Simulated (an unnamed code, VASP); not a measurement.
# One calculation of TiO2, two programs

```
CELL_PARAMETERS angstrom
-1.89928 1.89928 4.85127
1.89928 -1.89928 4.85127
1.89928 1.89928 -4.85127
ATOMIC_POSITIONS crystal
Ti 0.00000 0.00000 0.00000
Ti 0.75000 0.25000 0.50000
O 0.20642 0.20642 0.00000
O 0.95642 0.45642 0.50000
O 0.54358 0.04358 0.50000
O 0.79358 0.79358 0.00000
```

Alike in both runs: functional PBE; k mesh 10 × 10 × 10; occupations gaussian, width 0.02 eV; no spin polarisation.

The unnamed code relaxed the structure, and its values are those at the end. VASP's run is a single point on that final structure, the one shown.

|  | VASP | unnamed code |
| --- | --- | --- |
| version | VASP 6.6.1 | unnamed code |
| potentials or method | VASP PAW PBE potentials, release 64 (Ti_sv, O) | scalar-relativistic, plane waves, PAW |
| plane-wave cutoff (eV) | 600 | 420 |
| valence electrons in the cell | 48 | 48 |

VASP gave:

```
gap on the k mesh at the Fermi level (eV) : 2.11
least direct gap on the mesh (eV)         : 2.41
pressure (GPa)                            : 0.5
rms of the force components (eV/Å)        : 0.009
```

Question: Estimate the unnamed code's values.

Answer: gap on the k mesh at the Fermi level (eV): 2.14; least direct gap on the mesh (eV): 2.43; pressure (GPa): 0.0; rms of the force components (eV/Å): 0.000.

Cost of the runs:

- unnamed code: 9.6 s of wall time on 8 threads of an Intel Xeon 6975P-C (Granite Rapids), started by `dft run input.yaml --threads 8 --pin off --max-ram 22528MiB --backend cpu --events-out ev --progress --plain --runs-dir out`.

Each time is that of a single run on a host shared with other jobs, which can slow it. The unnamed code's time covers its whole relaxation, of 7 steps. The unnamed code was a development build. These times show the scale of the cost.
